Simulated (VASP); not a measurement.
TiTe2:

```
Ti Te
1.0
     3.87170    0.00000    0.00000
    -1.93585    3.35299    0.00000
     0.00000    0.00000    6.24585
Ti Te
1 2
Cartesian
  0.0000 0.0000 0.0000
  0.0000 2.2353 1.5740
  1.9358 1.1177 4.6719
```

| Property | Result |
| --- | --- |
| Program | VASP 6.6.1 |
| Task | relaxation of cell and atoms |
| Functional | PBE |
| Potentials or basis | VASP PAW PBE potentials, release 64 (Ti_sv, Te) |
| Cutoff | 600 eV |
| k mesh | 6 × 6 × 4 |
| Occupations | gaussian, width 0.05 eV |
| Spin | no spin polarisation |

At the start: pressure 2.8 GPa; volume 27.03 Å³/atom.

Question: How do energy, volume and symmetry change on relaxing?

Answer: Over 9 steps the energy falls by 39.3 meV/atom and the volume is 27.46 Å³/atom (+1.6 %); space group P-3m1 (No. 164, to 0.1 Å) before and after.

Step by step:
```csv
step,energy change (eV),largest force (eV/Å),pressure (GPa),volume (Å³)
1,0.0000,0.8191,2.75,81.08
2,-0.0706,0.2708,-2.56,86.61
3,-0.0830,0.0132,-1.27,85.02
4,-0.1132,0.0352,-0.57,83.46
5,-0.1176,0.0628,-0.17,82.66
6,-0.1176,0.0643,-0.15,82.61
7,-0.1176,0.0661,-0.13,82.56
8,-0.1178,0.0031,0.18,82.31
9,-0.1178,0.0213,0.12,82.38
```

Final structure:
```cif
data_structure
_symmetry_space_group_name_H-M 'P 1'
_symmetry_Int_Tables_number 1
_cell_length_a 3.7923
_cell_length_b 3.7923
_cell_length_c 6.6148
_cell_angle_alpha 90.000
_cell_angle_beta 90.000
_cell_angle_gamma 120.000
_cell_volume 82.38
loop_
_atom_site_label
_atom_site_type_symbol
_atom_site_fract_x
_atom_site_fract_y
_atom_site_fract_z
_atom_site_occupancy
Ti1 Ti 0.00000 0.00000 0.00000 1
Te1 Te 0.33333 0.66667 0.25816 1
Te2 Te 0.66667 0.33333 0.74184 1
```

Caveat: this functional lacks dispersion, which binds layers or chains, so the pressure and a relaxed spacing across them are unreliable.

The PBE cell relaxation behind this (3 atoms in its input) took 2.3 min of wall time on one MPI rank of Intel Xeon 6975P-C (Granite Rapids). Launch command: `mpirun -np 1 vasp_std > vasp.out`. The host was shared, so the time is rough.
